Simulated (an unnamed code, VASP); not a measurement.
**Bi6Te: VASP beside the unnamed code**

Contents of INCAR:

```
PREC = Accurate
ENCUT = 600
EDIFF = 1E-6
ISMEAR = 0
SIGMA = 0.1
LREAL = F
LASPH = T
NELM = 60
ALGO = Fast
ISIF = 3
LWAVE = F
LCHARG = F
GGA = PE
IBRION = 2
NSW = 100
EDIFFG = -0.01
```

File KPOINTS:

```
Automatic mesh
0
Gamma
  6 6 6
```

The input POSCAR:

```
Bi6Te
1.0
    0.0000000000      4.8721231900      4.8721231900
    4.8721231900      0.0000000000      4.8721231900
    4.8721231900      4.8721231900      0.0000000000
Bi Te
6 1
Direct
    0.5000000000      0.5000000000      0.0000000000
    0.5000000000      0.0000000000      0.5000000000
    0.0000000000      0.0000000000      0.5000000000
    0.0000000000      0.5000000000      0.0000000000
    0.0000000000      0.5000000000      0.5000000000
    0.5000000000      0.0000000000      0.0000000000
    0.0000000000      0.0000000000      0.0000000000
```

Input for the unnamed code:

```yaml
crystal:
  lattice:
    - [0.0, 4.87212319, 4.87212319]
    - [4.87212319, 0.0, 4.87212319]
    - [4.87212319, 4.87212319, 0.0]
  atoms:
    - { symbol: Bi, position: [0.5, 0.5, 0.0] }
    - { symbol: Bi, position: [0.5, 0.0, 0.5] }
    - { symbol: Bi, position: [0.0, 0.0, 0.5] }
    - { symbol: Bi, position: [0.0, 0.5, 0.0] }
    - { symbol: Bi, position: [0.0, 0.5, 0.5] }
    - { symbol: Bi, position: [0.5, 0.0, 0.0] }
    - { symbol: Te, position: [0.0, 0.0, 0.0] }
basis:
  ecutwfc: 420
kpoints:
  mp_grid: { grid: [6, 6, 6] }
hamiltonian:
  xc: pbe
scf:
  occupations: { method: gaussian, width: 0.1 }
output:
  forces: true
  stress: true
  eigenvalues: true
relax:
  adjacent_minimum: "off"
  f_tol: 0.01
  max_steps: 80
  cell: { stress_tol: 0.05 }
```

Change from the starting cell: species swapped into the Zn6Mo type (Fm-3m, No. 225).

Alike in both runs: task relaxation of cell and atoms; functional PBE; k mesh 6 × 6 × 6; occupations gaussian, width 0.1 eV; no spin polarisation.

|  | VASP | unnamed code |
| --- | --- | --- |
| version | VASP 6.6.1 | unnamed code |
| potentials or method | VASP PAW PBE potentials, release 64 (Bi_d, Te) | scalar-relativistic, plane waves, PAW |
| plane-wave cutoff (eV) | 600 | 420 |
| valence electrons in the cell | 96 | 106 |

The unnamed code gave:

| Quantity | Value |
| --- | --- |
| gap on the k mesh at the Fermi level, each at its own relaxed structure (eV) | none |
| relaxed volume (Å³/atom) | 34.11 |
| relaxed length of the cell vector where the two differ most in proportion (Å) | 6.963 |

Task: What did VASP give for the same quantities?

Result: gap on the k mesh at the Fermi level, each at its own relaxed structure (eV): none; relaxed volume (Å³/atom): 34.05; relaxed length of the cell vector where the two differ most in proportion (Å): 6.960.

A gap of «none» marks a metal or a gap that the smearing closes. VASP's potentials hold 96 valence electrons a cell and the unnamed code's 106, so a difference there can come from the potentials and not from the codes.

Neither program's run includes spin-orbit coupling.

Cost of the runs:

- unnamed code: 31 s of wall time on 1 thread of an AMD EPYC 9R45 (Zen 5), started by `dft run input.yaml --threads 1 --pin off --max-ram 2560MiB --backend cpu --events-out ev --progress --plain --runs-dir out`.

Each run was timed once on a shared host, so it is rough. The unnamed code's time covers its whole relaxation, of 4 steps. The unnamed code was a development build. These times show the scale of the cost.
